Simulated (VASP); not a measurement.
# GaP in VASP: notebook

GaP is run at these levels: LDA; tasks: single point.

Program: VASP 6.6.1. These are calculated values, not measurements. Logs are shortened: lines on timing, memory, paths and dates and some standing lists are left out, and cuts for length are marked.

## (1) The cell of the first run

The cell holds a slab with vacuum, 2 atoms: a = 3.979 Å, b = 3.979 Å, c = 28.000 Å, α = 90.00°, β = 90.00°, γ = 120.00°.

## (2) Single point, LDA

Input file INCAR:

```
SYSTEM = GaP
ALGO = Normal
DIPOL = 0.5 0.5 0.500
EDIFF = 1E-6
ENCUT = 400
GGA = CA
GGA_COMPAT = .FALSE.
IDIPOL = 3
ISIF = 2
ISMEAR = 0
LASPH = .TRUE.
LCHARG = .FALSE.
LDIPOL = .TRUE.
LREAL = .FALSE.
LWAVE = .FALSE.
NBANDS = 16
NELM = 120
NELMDL = -8
PREC = Accurate
SIGMA = 0.02
```

Input file KPOINTS:

```
k-points
0
G
  9 9 1
  0 0 0
```

Input file POSCAR:

```
GaP
1.0
    3.9790000000      0.0000000000      0.0000000000
   -1.9895000000      3.4459150817      0.0000000000
    0.0000000000      0.0000000000     28.0000000000
Ga P
1 1
Direct
    0.3333333333      0.6666666667      0.5051071429
    0.6666666667      0.3333333333      0.4948928571
```

Potentials or basis: VASP PAW LDA potentials, release 64 (Ga_d, P).

Command:

```bash
cat potpaw_LDA.64/Ga_d/POTCAR potpaw_LDA.64/P/POTCAR > POTCAR
mpirun -np 1 vasp_std > vasp.out
```

OUTCAR:

```text
SYSTEM = GaP
   EDIFF = 1E-6
   ENCUT = 400
   GGA = CA
   ISIF = 2
   ISMEAR = 0
   LASPH = .TRUE.
   LREAL = .FALSE.
   NELM = 120
   NELMDL = -8
   PREC = Accurate

 ion  position               nearest neighbor table
   1  0.333  0.667  0.505-   2 2.32   2 2.32   2 2.32
   2  0.667  0.333  0.495-   1 2.32   1 2.32   1 2.32

  LATTYP: Found a hexagonal cell.
 ALAT       =     3.9790000000
 C/A-ratio  =     7.0369439558

  Lattice vectors:

 A1 = (   3.9790000000,   0.0000000000,   0.0000000000)
 A2 = (  -1.9895000000,   3.4459150817,   0.0000000000)
 A3 = (   0.0000000000,   0.0000000000,  28.0000000000)

Analysis of symmetry for initial positions (statically):
=====================================================================
 Subroutine PRICEL returns:
 Original cell was already a primitive cell.

 Routine SETGRP: Setting up the symmetry group for a
 hexagonal supercell.

 Subroutine GETGRP returns: Found  6 space group operations
 (whereof  6 operations were pure point group operations)
 out of a pool of 24 trial point group operations.

The static configuration has the point symmetry C_3v.

Analysis of symmetry for dynamics (positions and initial velocities):
=====================================================================
 Subroutine PRICEL returns:
 Original cell was already a primitive cell.

 Routine SETGRP: Setting up the symmetry group for a
 hexagonal supercell.

 Subroutine GETGRP returns: Found  6 space group operations
 (whereof  6 operations were pure point group operations)
 out of a pool of 24 trial point group operations.

The dynamic configuration has the point symmetry C_3v.

 Subroutine INISYM returns: Found  6 space group operations
 (whereof  6 operations are pure point group operations),
 and found     1 'primitive' translations

----------------------------------------------------------------------------------------

                                     Primitive cell

  volume of cell :     383.9163

  direct lattice vectors                    reciprocal lattice vectors
     3.979000000  0.000000000  0.000000000     0.251319427  0.145099339  0.000000000
    -1.989500000  3.445915082  0.000000000     0.000000000  0.290198678  0.000000000
     0.000000000  0.000000000 28.000000000     0.000000000  0.000000000  0.035714286

  length of vectors
     3.979000000  3.979000000 28.000000000     0.290198678  0.290198678  0.035714286

  position of ions in fractional coordinates (direct lattice)
     0.333333333  0.666666667  0.505107143
     0.666666667  0.333333333  0.494892857

  ion indices of the primitive-cell ions
   primitive index   ion index
                 1           1
                 2           2

----------------------------------------------------------------------------------------

 KPOINTS: k-points

Automatic generation of k-mesh.
 Grid dimensions read from file:
 generate k-points for:    9    9    1

 Generating k-lattice:

  Cartesian coordinates                     Fractional coordinates (reciprocal lattice)
     0.027924381  0.016122149  0.000000000     0.111111111  0.000000000  0.000000000
     0.000000000  0.032244298  0.000000000     0.000000000  0.111111111  0.000000000
     0.000000000  0.000000000  0.035714286     0.000000000  0.000000000  1.000000000

  Length of vectors
     0.032244298  0.032244298  0.035714286

  Shift w.r.t. Gamma in fractional coordinates (k-lattice)
     0.000000000  0.000000000  0.000000000

 Subroutine IBZKPT returns following result:
 ===========================================

 Found     12 irreducible k-points:

 Following reciprocal coordinates:
            Coordinates               Weight
  0.000000  0.000000  0.000000      1.000000
  0.111111  0.000000  0.000000      6.000000
  0.222222  0.000000  0.000000      6.000000
  0.333333  0.000000  0.000000      6.000000
  0.444444  0.000000  0.000000      6.000000
  0.111111  0.111111  0.000000      6.000000
  0.222222  0.111111  0.000000     12.000000
  0.333333  0.111111  0.000000     12.000000
  0.444444  0.111111  0.000000      6.000000
  0.222222  0.222222  0.000000      6.000000
  0.333333  0.222222  0.000000     12.000000
  0.333333  0.333333  0.000000      2.000000
   k-points           NKPTS =     12   k-points in BZ     NKDIM =     12   number of bands    NBANDS=     16
   number of dos      NEDOS =    301   number of ions     NIONS =      2
   total plane-waves  NPLWV = 150528
   dimension x,y,z NGX =    28 NGY =   28 NGZ =  192
   dimension x,y,z NGXF=    56 NGYF=   56 NGZF=  384
   ions per type =               1   1
   NGX,Y,Z   is equivalent  to a cutoff of  11.70, 11.70, 11.40 a.u.
   NGXF,Y,Z  is equivalent  to a cutoff of  23.40, 23.40, 22.80 a.u.
 SYSTEM =  GaP
   PREC   = accura    normal or accurate (medium, high low for compatibility)
   ISTART =      0    job   : 0-new  1-cont  2-samecut
   ICHARG =      2    charge: 1-file 2-atom 10-const
   ISPIN  =      1    spin polarized calculation?
   LNONCOLLINEAR =      F non collinear calculations
   LSORBIT =      F    spin-orbit coupling
   LASPH  =      T    aspherical Exc in radial PAW
   ENCUT  =  400.0 eV  29.40 Ry    5.42 a.u.   6.49  6.49 45.66*2*pi/ulx,y,z
   NELM   =    120;   NELMIN=  2; NELMDL= -8     # of ELM steps
   EDIFF  = 0.1E-05   stopping-criterion for ELM
   LREAL  =      F    real-space projection
   EDIFFG = 0.1E-04   stopping-criterion for IOM
   NSW    =      0    number of steps for IOM
   IBRION =     -1    ionic relax: 0-MD 1-quasi-New 2-CG
   NFREE  =      0    steps in history (QN), initial steepest desc. (CG)
   ISIF   =      2    stress and relaxation
   ISYM   =      2    0-nonsym 1-usesym 2-fastsym
   POTIM  = 0.5000    time-step for ionic-motion
   TEBEG  =    0.0;   TEEND  =   0.0 temperature during run
   PSTRESS=    0.0 pullay stress
   NELECT =      18.0000    total number of electrons
   NUPDOWN=      -1.0000    fix difference up-down
   EMIN   =  10.00;   EMAX   =-10.00  energy-range for DOS
   EFERMI =   0.00;   METHOD = LEGACY
   ISMEAR =     0;   SIGMA  =   0.02  broadening in eV -4-tet -1-fermi 0-gaus
   EFERMI_NEDOS =   21; number of points for ismear=-14 and -15
   IALGO  =     38    algorithm
   IMIX   =      4    mixing-type and parameters
     AMIX     =   0.40;   BMIX     =  1.00
     AMIX_MAG =   1.60;   BMIX_MAG =  1.00
  volume/ion in A,a.u.               =     191.96      1295.40
  Fermi-wavevector in a.u.,A,eV,Ry     =   0.590319  1.115541  4.741312  0.348477
  Thomas-Fermi vector in A             =   1.638315
   LORBIT       =      0    0 simple, 1 ext, 2 COOP (PROOUT), +10 PAW based schemes
   GGA     = CA    functional components
   LHFCALC =     F    Hartree Fock is set to
   AEXX    =    0.0000 exact exchange contribution
   IVDW    =     0    specifies the selected vdW correction
   LEPSILON=     F    determine dielectric tensor
   LRPA    =     F    only Hartree local field effects (RPA)
 non-spin polarized calculation
 Gauss-broadening in eV      SIGMA  =   0.02
  energy-cutoff  :      400.00
  volume of cell :      383.92
 maximum number of plane-waves:      7063
 NGX is ok and might be reduce to    28
   NGX = 13   NGY = 13   NGZ = 91

 dipolmoment           0.000000      0.000000      0.000001 electrons x Angstroem

 number of electron      18.0000020 magnetization

 dipolmoment           0.000000      0.000000     -0.038908 electrons x Angstroem

 Free energy of the ion-electron system (eV)
  ---------------------------------------------------
  ext. energy  EPLUGINS =         0.00000000
  ---------------------------------------------------
  free energy    TOTEN  =        -9.20228964 eV

  energy without entropy =       -9.20228964  energy(sigma->0) =       -9.20228964

 E-fermi :  -4.4208     XC(G=0):  -1.5931

 val. band max:       -4.5271910865   @ k =   0.3333   0.3333   0.0000
 cond. band min:      -3.6927048730   @ k =   0.0000   0.0000   0.0000
 fundamental gap:      0.8344862135
 Fermi energy:        -4.4208095619

 k-point     1 :       0.0000    0.0000    0.0000
  band No.  band energies     occupation
      1     -19.3558      2.00000
      2     -19.2408      2.00000
      3     -19.2408      2.00000
      4     -19.1957      2.00000
      5     -19.1957      2.00000
      6     -15.4554      2.00000
[... 8 lines left out ...]
     15       0.9411      0.00000
     16       1.4028      0.00000

 k-point     2 :       0.1111    0.0000    0.0000
  band No.  band energies     occupation
      1     -19.3502      2.00000
      2     -19.2434      2.00000
      3     -19.2367      2.00000
      4     -19.1973      2.00000
      5     -19.1948      2.00000
      6     -15.3368      2.00000
[... 8 lines left out ...]
     15       1.0499      0.00000
     16       1.4365      0.00000

 k-point     3 :       0.2222    0.0000    0.0000
  band No.  band energies     occupation
      1     -19.3376      2.00000
      2     -19.2493      2.00000
      3     -19.2278      2.00000
      4     -19.2013      2.00000
      5     -19.1913      2.00000
      6     -14.9911      2.00000
[... 8 lines left out ...]
     15       1.6601      0.00000
     16       1.6880      0.00000

 k-point     4 :       0.3333    0.0000    0.0000
  band No.  band energies     occupation
      1     -19.3269      2.00000
      2     -19.2535      2.00000
      3     -19.2209      2.00000
      4     -19.2057      2.00000
      5     -19.1840      2.00000
      6     -14.4704      2.00000
[... 8 lines left out ...]
     15       2.6469      0.00000
     16       2.9248      0.00000

 k-point     5 :       0.4444    0.0000    0.0000
  band No.  band energies     occupation
      1     -19.3224      2.00000
      2     -19.2543      2.00000
      3     -19.2182      2.00000
      4     -19.2084      2.00000
      5     -19.1772      2.00000
      6     -13.9729      2.00000
[... 8 lines left out ...]
     15       3.4548      0.00000
     16       3.8278      0.00000

 k-point     6 :       0.1111    0.1111    0.0000
  band No.  band energies     occupation
      1     -19.3409      2.00000
      2     -19.2480      2.00000
      3     -19.2303      2.00000
      4     -19.1999      2.00000
      5     -19.1928      2.00000
      6     -15.1041      2.00000
[... 8 lines left out ...]
     15       1.5366      0.00000
     16       1.6133      0.00000

 k-point     7 :       0.2222    0.1111    0.0000
  band No.  band energies     occupation
      1     -19.3279      2.00000
      2     -19.2538      2.00000
      3     -19.2232      2.00000
      4     -19.2038      2.00000
      5     -19.1877      2.00000
      6     -14.6649      2.00000
[... 8 lines left out ...]
     15       2.1048      0.00000
     16       2.6146      0.00000

 k-point     8 :       0.3333    0.1111    0.0000
  band No.  band energies     occupation
      1     -19.3187      2.00000
      2     -19.2569      2.00000
      3     -19.2198      2.00000
      4     -19.2068      2.00000
      5     -19.1811      2.00000
      6     -14.1231      2.00000
[... 8 lines left out ...]
     15       2.9205      0.00000
     16       3.1897      0.00000

 k-point     9 :       0.4444    0.1111    0.0000
  band No.  band energies     occupation
      1     -19.3159      2.00000
      2     -19.2572      2.00000
      3     -19.2191      2.00000
      4     -19.2079      2.00000
      5     -19.1781      2.00000
      6     -13.8206      2.00000
[... 8 lines left out ...]
     15       3.9631      0.00000
     16       4.1054      0.00000

 k-point    10 :       0.2222    0.2222    0.0000
  band No.  band energies     occupation
      1     -19.3140      2.00000
      2     -19.2601      2.00000
      3     -19.2209      2.00000
      4     -19.2056      2.00000
      5     -19.1838      2.00000
      6     -14.1840      2.00000
[... 8 lines left out ...]
     15       2.7390      0.00000
     16       2.9878      0.00000

 k-point    11 :       0.3333    0.2222    0.0000
  band No.  band energies     occupation
      1     -19.3030      2.00000
      2     -19.2650      2.00000
      3     -19.2208      2.00000
      4     -19.2062      2.00000
      5     -19.1819      2.00000
      6     -13.7416      2.00000
[... 8 lines left out ...]
     15       3.7742      0.00000
     16       3.9339      0.00000

 k-point    12 :       0.3333    0.3333    0.0000
  band No.  band energies     occupation
      1     -19.2905      2.00000
      2     -19.2736      2.00000
      3     -19.2216      2.00000
      4     -19.2055      2.00000
      5     -19.1835      2.00000
      6     -13.5592      2.00000
[... 8 lines left out ...]
     15       3.2756      0.00000
     16       3.9764      0.00000

------------------------ aborting loop because EDIFF is reached ----------------------------------------

 vacuum level on the upper side and lower side of the slab       (xc-potential included)        -0.258         0.245

  FORCE on cell =-STRESS in cart. coord.  units (eV):
  Direction    XX          YY          ZZ          XY          YZ          ZX
  --------------------------------------------------------------------------------------
  -------------------------------------------------------------------------------------
  Total       -2.8924387     -2.8924387     -0.0742795      0.0000000      0.0000000      0.0000000
  in kB      -12.0708596    -12.0708596     -0.3099869      0.0000000      0.0000000      0.0000000
  external PRESSURE =      -8.1505687 kB  Pullay stress =       0.0000000 kB

 VOLUME and BASIS-vectors are now :
 -----------------------------------------------------------------------------
  energy-cutoff  :      400.00
  volume of cell :      383.92
      direct lattice vectors                 reciprocal lattice vectors
     3.979000000  0.000000000  0.000000000     0.251319427  0.145099339  0.000000000
    -1.989500000  3.445915082  0.000000000     0.000000000  0.290198678  0.000000000
     0.000000000  0.000000000 28.000000000     0.000000000  0.000000000  0.035714286

 POSITION                                       TOTAL-FORCE (eV/Angst)
 -----------------------------------------------------------------------------------
     -0.00000      2.29728     14.14300         0.000000      0.000000     -0.064473
      1.98950      1.14864     13.85700        -0.000000     -0.000000      0.064473
 -----------------------------------------------------------------------------------
    total drift:                                0.000000     -0.000001      0.000671

  FREE ENERGIE OF THE ION-ELECTRON SYSTEM (eV)
  ---------------------------------------------------
  free  energy   TOTEN  =        -9.2022896396 eV

  energy  without entropy=       -9.2022896396  energy(sigma->0) =       -9.20228964

 vacuum level on the upper side and lower side of the slab         0.777         1.292
```

It took 2.2 min on 1 thread of Intel Xeon (Emerald Rapids), shared host; peak memory 0.31 GiB.

What came out:

```
Free energy            : -9.2023 eV
Largest force          : 0.064 eV/Å
Band gap on the k mesh : 0.83 eV (least direct gap 1.56 eV)
```

Forces in eV/Å, atoms in the order of the input:
```
Ga   0.000  0.000 -0.064
P    0.000  0.000  0.064
```

Levels at points of the mesh, in eV from the valence-band top:
```
           k point  band 6  band 7  band 8  band 9  band 10  band 11  band 12  band 13
(0.00, 0.00, 0.00)  -10.93   -2.15   -0.73   -0.73     0.83     4.01     4.49     4.49
```

(Part 1 of 3 ends here.)
